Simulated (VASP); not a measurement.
# Cu (P6_3/mmc) in VASP: a series of runs

The runs below take Cu through single point, relaxation of shape and atoms at fixed volume, with PBEsol.

Program: VASP 6.6.1. These are calculated values, not measurements. Logs are shortened: lines on timing, memory, paths and dates and some standing lists are left out, and cuts for length are marked.

### 1 The cell of the first run

The structure is hexagonal, space group P6_3/mmc (No. 194). Conventional cell: a = 2.534 Å, b = 2.534 Å, c = 4.113 Å, α = 90.00°, β = 90.00°, γ = 120.00°. Within 3.3 Å of Cu (site symmetry -6m2) lie 12 Cu at 2.52 to 2.53 Å.

This isn't the form of Cu at room conditions, which is fcc.

### 2 Single point, PBEsol

INCAR reads:

```
ALGO     = Normal         # electronic algorithm
EDIFF    = 1E-6           # SCF threshold, eV
ENCUT    = 600            # plane-wave cutoff, eV
GGA      = PS             # functional
GGA_COMPAT= False        
ISIF     = 2              # what is computed and relaxed
ISMEAR   = 0              # smearing method
LASPH    = True           # aspherical terms in the spheres
LCHARG   = False          # write CHGCAR
LREAL    = False          # projectors in reciprocal space
LWAVE    = False          # write WAVECAR
NBANDS   = 18             # bands
NELM     = 120            # most SCF steps
PREC     = Accurate       # precision mode
SIGMA    = 0.1            # smearing width, eV
```

KPOINTS reads:

```
k-points
0
Gamma
  18 18 10
```

POSCAR reads:

```
Cu
1.0
    2.5340966698      0.0000000000      0.0000000000
   -1.2670483349      2.1945920917      0.0000000000
    0.0000000000      0.0000000000      4.1125710000
Cu
2
Direct
    0.3333333300      0.6666666700      0.2500000000
    0.6666666700      0.3333333300      0.7500000000
```

Potentials or basis: VASP PAW PBE potentials, release 64 (Cu).

The run is started by

```console
$ cat potpaw_PBE.64/Cu/POTCAR > POTCAR
$ mpirun -np 1 vasp_std > vasp.out
```

OUTCAR:

```text
EDIFF = 1E-6
   ENCUT = 600
   GGA = PS
   ISIF = 2
   ISMEAR = 0
   LASPH = True
   LREAL = False
   NELM = 120
   PREC = Accurate

 ion  position               nearest neighbor table
   1  0.333  0.667  0.250-   2 2.52   2 2.52   2 2.52   2 2.52   2 2.52   2 2.52
   2  0.667  0.333  0.750-   1 2.52   1 2.52   1 2.52   1 2.52   1 2.52   1 2.52

  LATTYP: Found a hexagonal cell.
 ALAT       =     2.5340966698
 C/A-ratio  =     1.6228942838

  Lattice vectors:

 A1 = (   2.5340966698,   0.0000000000,   0.0000000000)
 A2 = (  -1.2670483349,   2.1945920917,   0.0000000000)
 A3 = (   0.0000000000,   0.0000000000,   4.1125710000)

Analysis of symmetry for initial positions (statically):
=====================================================================
 Subroutine PRICEL returns:
 Original cell was already a primitive cell.

 Routine SETGRP: Setting up the symmetry group for a
 hexagonal supercell.

 Subroutine GETGRP returns: Found 24 space group operations
 (whereof 12 operations were pure point group operations)
 out of a pool of 24 trial point group operations.

The static configuration has the point symmetry D_3d.
 The point group associated with its full space group is D_6h.

Analysis of symmetry for dynamics (positions and initial velocities):
=====================================================================
 Subroutine PRICEL returns:
 Original cell was already a primitive cell.

 Routine SETGRP: Setting up the symmetry group for a
 hexagonal supercell.

 Subroutine GETGRP returns: Found 24 space group operations
 (whereof 12 operations were pure point group operations)
 out of a pool of 24 trial point group operations.

The dynamic configuration has the point symmetry D_3d.
 The point group associated with its full space group is D_6h.

 Subroutine INISYM returns: Found 24 space group operations
 (whereof 12 operations are pure point group operations),
 and found     1 'primitive' translations

----------------------------------------------------------------------------------------

                                     Primitive cell

  volume of cell :      22.8713

  direct lattice vectors                    reciprocal lattice vectors
     2.534096670  0.000000000  0.000000000     0.394617937  0.227832772  0.000000000
    -1.267048335  2.194592092  0.000000000     0.000000000  0.455665544  0.000000000
     0.000000000  0.000000000  4.112571000     0.000000000  0.000000000  0.243156896

  length of vectors
     2.534096670  2.534096670  4.112571000     0.455665544  0.455665544  0.243156896

[... 79 lines left out ...]
   NELM   =    120;   NELMIN=  2; NELMDL= -5     # of ELM steps
   EDIFF  = 0.1E-05   stopping-criterion for ELM
   LREAL  =      F    real-space projection
   EDIFFG = 0.1E-04   stopping-criterion for IOM
   NSW    =      0    number of steps for IOM
   IBRION =     -1    ionic relax: 0-MD 1-quasi-New 2-CG
   NFREE  =      0    steps in history (QN), initial steepest desc. (CG)
   ISIF   =      2    stress and relaxation
   ISYM   =      2    0-nonsym 1-usesym 2-fastsym
   POTIM  = 0.5000    time-step for ionic-motion
   TEBEG  =    0.0;   TEEND  =   0.0 temperature during run
   PSTRESS=    0.0 pullay stress
   NELECT =      22.0000    total number of electrons
   NUPDOWN=      -1.0000    fix difference up-down
   EMIN   =  10.00;   EMAX   =-10.00  energy-range for DOS
   EFERMI =   0.00;   METHOD = LEGACY
   ISMEAR =     0;   SIGMA  =   0.10  broadening in eV -4-tet -1-fermi 0-gaus
   EFERMI_NEDOS =   21; number of points for ismear=-14 and -15
   IALGO  =     38    algorithm
   IMIX   =      4    mixing-type and parameters
     AMIX     =   0.40;   BMIX     =  1.00
     AMIX_MAG =   1.60;   BMIX_MAG =  1.00
  volume/ion in A,a.u.               =      11.44        77.17
  Fermi-wavevector in a.u.,A,eV,Ry     =   1.616041  3.053874 35.532800  2.611587
  Thomas-Fermi vector in A             =   2.710691
   LORBIT       =      0    0 simple, 1 ext, 2 COOP (PROOUT), +10 PAW based schemes
   GGA     = PS    functional components
   LHFCALC =     F    Hartree Fock is set to
   AEXX    =    0.0000 exact exchange contribution
   IVDW    =     0    specifies the selected vdW correction
   LEPSILON=     F    determine dielectric tensor
   LRPA    =     F    only Hartree local field effects (RPA)
 non-spin polarized calculation
 Gauss-broadening in eV      SIGMA  =   0.10
  energy-cutoff  :      600.00
  volume of cell :       22.87
 maximum number of plane-waves:       780
   NGX = 11   NGY = 11   NGZ = 17

 number of electron      21.9999991 magnetization

 Free energy of the ion-electron system (eV)
  ---------------------------------------------------
  ext. energy  EPLUGINS =         0.00000000
  ---------------------------------------------------
  free energy    TOTEN  =        -8.59661917 eV

  energy without entropy =       -8.59218115  energy(sigma->0) =       -8.59440016

 E-fermi :   7.7349     XC(G=0): -13.0966

 val. band max:        7.7347536347   @ k =   0.5000  -0.0000   0.1000
 cond. band min:       7.7581232083   @ k =   0.5000  -0.0000   0.4000
 fundamental gap:      0.0233695735
 Fermi energy:         7.7349129197

 k-point     1 :       0.0000    0.0000    0.0000
  band No.  band energies     occupation
      1      -1.8329      2.00000
      2       2.5382      2.00000
      3       4.6962      2.00000
      4       4.7407      2.00000
      5       4.7407      2.00000
      6       4.9653      2.00000
[... 481 lines left out ...]
      5       4.5880      2.00000
      6       4.7729      2.00000
[... 10 lines left out ...]
     17      20.2837      0.00000
     18      26.8381      0.00000

 [... further k-points ...]

------------------------ aborting loop because EDIFF is reached ----------------------------------------

  FORCE on cell =-STRESS in cart. coord.  units (eV):
  Direction    XX          YY          ZZ          XY          YZ          ZX
  --------------------------------------------------------------------------------------
  -------------------------------------------------------------------------------------
  Total       -0.1645915     -0.1645915      0.0002161      0.0000000     -0.0000000      0.0000000
  in kB      -11.5299539    -11.5299539      0.0151356      0.0000000     -0.0000000      0.0000000
  external PRESSURE =      -7.6815908 kB  Pullay stress =       0.0000000 kB

 VOLUME and BASIS-vectors are now :
 -----------------------------------------------------------------------------
  energy-cutoff  :      600.00
  volume of cell :       22.87
      direct lattice vectors                 reciprocal lattice vectors
     2.534096670  0.000000000  0.000000000     0.394617937  0.227832772  0.000000000
    -1.267048335  2.194592092  0.000000000     0.000000000  0.455665544  0.000000000
     0.000000000  0.000000000  4.112571000     0.000000000  0.000000000  0.243156896

 POSITION                                       TOTAL-FORCE (eV/Angst)
 -----------------------------------------------------------------------------------
     -0.00000      1.46306      1.02814         0.000000     -0.000000      0.000000
      1.26705      0.73153      3.08443        -0.000000      0.000000      0.000000
 -----------------------------------------------------------------------------------
    total drift:                               -0.000001      0.000000     -0.000000

  FREE ENERGIE OF THE ION-ELECTRON SYSTEM (eV)
  ---------------------------------------------------
  free  energy   TOTEN  =        -8.5966191686 eV

  energy  without entropy=       -8.5921811492  energy(sigma->0) =       -8.59440016
```

OSZICAR:

```text
N       E                     dE             d eps       ncg     rms          rms(c)
DAV:   1     0.127059690130E+03    0.12706E+03   -0.11609E+04  8680   0.246E+03
DAV:   2    -0.411454776372E+01   -0.13117E+03   -0.12440E+03  8000   0.301E+02
DAV:   3    -0.107241163521E+02   -0.66096E+01   -0.63478E+01  8906   0.921E+01
DAV:   4    -0.107949375462E+02   -0.70821E-01   -0.70760E-01  9482   0.102E+01
DAV:   5    -0.107958157630E+02   -0.87822E-03   -0.87818E-03  9946   0.978E-01    0.119E+01
DAV:   6    -0.945659170250E+01    0.13392E+01   -0.13109E+01  8502   0.107E+02    0.597E+00
DAV:   7    -0.862399151232E+01    0.83260E+00   -0.25987E+00  8730   0.437E+01    0.760E-01
DAV:   8    -0.860151225891E+01    0.22479E-01   -0.22824E-02 10618   0.216E+00    0.519E-01
DAV:   9    -0.859658412647E+01    0.49281E-02   -0.70822E-03  9250   0.248E+00    0.311E-02
DAV:  10    -0.859661655274E+01   -0.32426E-04   -0.24532E-04 12128   0.242E-01    0.495E-03
DAV:  11    -0.859661936839E+01   -0.28157E-05   -0.90662E-07  6790   0.272E-02    0.299E-03
DAV:  12    -0.859661916862E+01    0.19977E-06   -0.71941E-07  5334   0.202E-02
   1 F= -.85966192E+01 E0= -.85944002E+01  d E =-.443802E-02
```

stdout:

```text
POSCAR found type information on POSCAR Cu
 POSCAR found :  1 types and       2 ions
 scaLAPACK will be used
 -----------------------------------------------------------------------------
|                                                                             |
|                                                                             |
|     You enforced a specific xc type in the INCAR file but a different       |
|     I HOPE YOU KNOW WHAT YOU ARE DOING!                                     |
|                                                                             |
 -----------------------------------------------------------------------------

 LDA part: xc-table for (Slater+PW92), standard interpolation
 POSCAR, INCAR and KPOINTS ok, starting setup
 FFT: planning ... GRIDC
 FFT: planning ... GRID_SOFT
 FFT: planning ... GRID
 WAVECAR not read
 entering main loop
```

Run time: 73 s. Hardware: 1 thread of Intel Xeon 8481C, shared host; peak memory 0.21 GiB.

Results:

```
Free energy            : -8.5966 eV
Pressure               : -0.8 GPa
Band gap on the k mesh : zero (bands 11 and 12 overlap by 6.06 eV)
```

Caveat: the PAW data sets were made with another functional, which shifts forces and pressure a little.

### 3 Relaxation of shape and atoms at fixed volume, PBEsol (12.00 Å³/atom)

This run uses another cell than the first one, of 12.00 Å³/atom.

INCAR reads:

```
ALGO = Normal
EDIFF = 1E-7
EDIFFG = -0.01
ENCUT = 600
GGA = PS
IBRION = 2
ISIF = 4
ISMEAR = 0
LASPH = True
LCHARG = False
LREAL = False
LWAVE = False
NELM = 100
NSW = 50
PREC = Accurate
SIGMA = 0.1
```

KPOINTS is that of step 2.

POSCAR reads:

```
Cu
1.0
    2.5700269297      0.0000000000      0.0000000000
   -1.2850134648      2.2257086095      0.0000000000
    0.0000000000      0.0000000000      4.1972599085
Cu
2
Direct
    0.3333333333      0.6666666667      0.2500000000
    0.6666666667      0.3333333333      0.7500000000
```

Potentials or basis: VASP PAW PBE potentials, release 64 (Cu).

The run is started by

```console
$ cat potpaw_PBE.64/Cu/POTCAR > POTCAR
$ mpirun -np 1 vasp_std > vasp.out
```

It took 36 s on 1 thread of Intel Xeon 6975P-C (Granite Rapids), shared host; peak memory 0.21 GiB.

Results (log left out):

```
Free energy             : -8.5663 eV
Pressure after relaxing : -7.6 GPa
Band gap on the k mesh  : zero (bands 11 and 12 overlap by 5.90 eV)
```

Final structure:
```xyz
2
Lattice="2.5700 0.0000 0.0000 -1.2850 2.2257 0.0000 0.0000 0.0000 4.1973" Properties=species:S:1:pos:R:3 pbc="T T T"
Cu    0.0000    1.4838    1.0493
Cu    1.2850    0.7419    3.1479
```

Levels at points of the mesh, in eV from the Fermi level:
```csv
k point,band 7,band 8,band 9,band 10,band 11,band 12,band 13,band 14,band 15
"(0.00, 0.00, 0.00)",-2.65,-2.37,-2.37,-1.64,-1.64,-0.92,3.72,21.28,21.51
"(0.50, 0.00, 0.00)",-2.61,-1.55,-1.50,-1.45,0.06,1.57,7.71,8.05,10.61
"(0.00, 0.00, 0.50)",-2.89,-2.89,-1.86,-1.86,-1.86,-1.86,12.34,12.34,21.96
"(0.50, 0.00, 0.50)",-1.80,-1.80,-1.49,-1.49,0.55,0.55,4.79,4.79,15.95
```

Caveat: the PAW data sets were made with another functional, which shifts forces and pressure a little.

### 4 Relaxation of shape and atoms at fixed volume, PBEsol (12.46 Å³/atom)

This run uses another cell than the first one, of 12.46 Å³/atom.

INCAR reads:

```
PREC = Accurate
ENCUT = 600
EDIFF = 1E-6
ISMEAR = 0
SIGMA = 0.1
LREAL = F
LASPH = T
NELM = 100
ALGO = Normal
ISIF = 4
LWAVE = F
LCHARG = F
GGA = PS
IBRION = 2
NSW = 50
EDIFFG = -0.01
```

KPOINTS reads:

```
Automatic mesh
0
Gamma
  18 18 10
```

POSCAR reads:

```
Cu
1.0
    2.6019559948      0.0000000000      0.0000000000
   -1.3009779974      2.2533599911      0.0000000000
    0.0000000000      0.0000000000      4.2494051150
Cu
2
Direct
    0.3333333333      0.6666666667      0.2500000000
    0.6666666667      0.3333333333      0.7500000000
```

The run is started by

```console
$ cat potpaw_PBE.64/Cu/POTCAR > POTCAR
$ mpirun -np 1 vasp_std > vasp.out
```

It took 32 s on 1 thread of Intel Xeon 6975P-C (Granite Rapids), shared host; peak memory 0.21 GiB.

It converged, with:

```yaml
Free_energy: -8.5114 eV
Pressure_after_relaxing: -11.7 GPa
Band_gap_on_the_k_mesh: zero (bands 11 and 12 overlap by 5.77 eV)
```

Final structure:
```yaml
crystal:
  lattice:
    - [2.60196, 0.00000, 0.00000]
    - [-1.30098, 2.25336, 0.00000]
    - [0.00000, 0.00000, 4.24941]
  atoms:
    - { symbol: Cu, position: [0.33333, 0.66667, 0.25000] }
    - { symbol: Cu, position: [0.66667, 0.33333, 0.75000] }
```

Levels at points of the mesh, in eV from the Fermi level:
```csv
k point,band 9,band 10,band 11,band 12,band 13,band 14
"(0.00, 0.00, 0.00)",-2.29,-1.60,-1.60,-0.82,3.54,20.95
"(0.50, 0.00, 0.00)",-1.47,-1.42,0.06,1.50,7.55,7.83
"(0.00, 0.00, 0.50)",-1.81,-1.81,-1.81,-1.81,12.04,12.04
"(0.50, 0.00, 0.50)",-1.46,-1.46,0.58,0.58,4.60,4.60
```

Caveat: the PAW data sets were made with another functional, which shifts forces and pressure a little.

### 5 Summary

| task | cell | gap on the mesh (eV) | pressure (GPa) |
| --- | --- | --- | --- |
| single point | a = 2.534, b = 2.534, c = 4.113 Å, angles 90.0, 90.0, 120.0°, 2 atoms | none | -0.8 |
| relaxation of shape and atoms at fixed volume | relaxed from a = 2.570, b = 2.570, c = 4.197 Å, angles 90.0, 90.0, 120.0°, 2 atoms | none | -7.6 |
| relaxation of shape and atoms at fixed volume | relaxed from a = 2.602, b = 2.602, c = 4.249 Å, angles 90.0, 90.0, 120.0°, 2 atoms | none | -11.7 |

Alike in all rows: level PBEsol; potentials or basis VASP PAW PBE potentials, release 64 (Cu); no spin polarisation; k mesh 18 × 18 × 10; cutoff (eV) 600; smearing gaussian 0.1 eV.

Caveats: the PAW data sets were made with another functional, which shifts forces and pressure a little.

Total energies depend on the potentials used, so only differences within one code and one set of settings carry meaning.

The gap in the log of VASP goes by the Fermi energy; the results here count the filled bands.